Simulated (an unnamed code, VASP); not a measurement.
**One calculation of ScHg, two programs**

```
CELL_PARAMETERS angstrom
3.48000 0.00000 0.00000
0.00000 3.48000 0.00000
0.00000 0.00000 3.53220
ATOMIC_POSITIONS crystal
Sc 0.50000 0.50000 0.50000
Hg 0.00000 0.00000 0.00000
```

Change from the starting cell: strain +0.0150 x Voigt [0, 0, 1, 0, 0, 0], atoms carried along.

Alike in both runs: task single point; functional LDA; k mesh 14 × 14 × 14; occupations gaussian, width 0.15 eV; no spin polarisation.

```csv
,VASP,unnamed code
version,VASP 6.6.1,unnamed code
potentials or method,"VASP PAW LDA potentials, release 64 (Sc_sv, Hg)","scalar-relativistic, plane waves, PAW"
plane-wave cutoff (eV),520,420
valence electrons in the cell,23,31
```

The unnamed code gave:

- gap on the k mesh at the Fermi level (eV): none
- pressure (GPa): -5.2
- traceless stress, the component that is largest in VASP (GPa): -0.29

Question: Which values does VASP return?

Answer: gap on the k mesh at the Fermi level (eV): none; pressure (GPa): -4.7; traceless stress, the component that is largest in VASP (GPa): -0.29.

LDA's correlation is that of Perdew and Zunger in VASP and of Perdew and Wang (1992) in the unnamed code. A gap of «none» marks a metal or a gap that the smearing closes. VASP's potentials hold 23 valence electrons a cell and the unnamed code's 31, so a difference there can come from the potentials and not from the codes.

Neither program's run includes spin-orbit coupling.

How long it took:

|  | VASP | unnamed code |
| --- | --- | --- |
| wall time | not given | 10 s |
| run on | 1 core | 1 thread |
| processor | Intel Xeon 6975P-C (Granite Rapids) | not recorded |
| launch command | `mpirun -np 1 vasp_std > vasp.out` | `dft run input.yaml --threads 1 --pin off --max-ram 1228MiB --backend cpu --events-out ev --progress --plain --runs-dir out` |

Each time is that of a single run on a host shared with other jobs, which can slow it. A time includes anything else that the run computed. The unnamed code was a development build. These times show the scale of the cost.
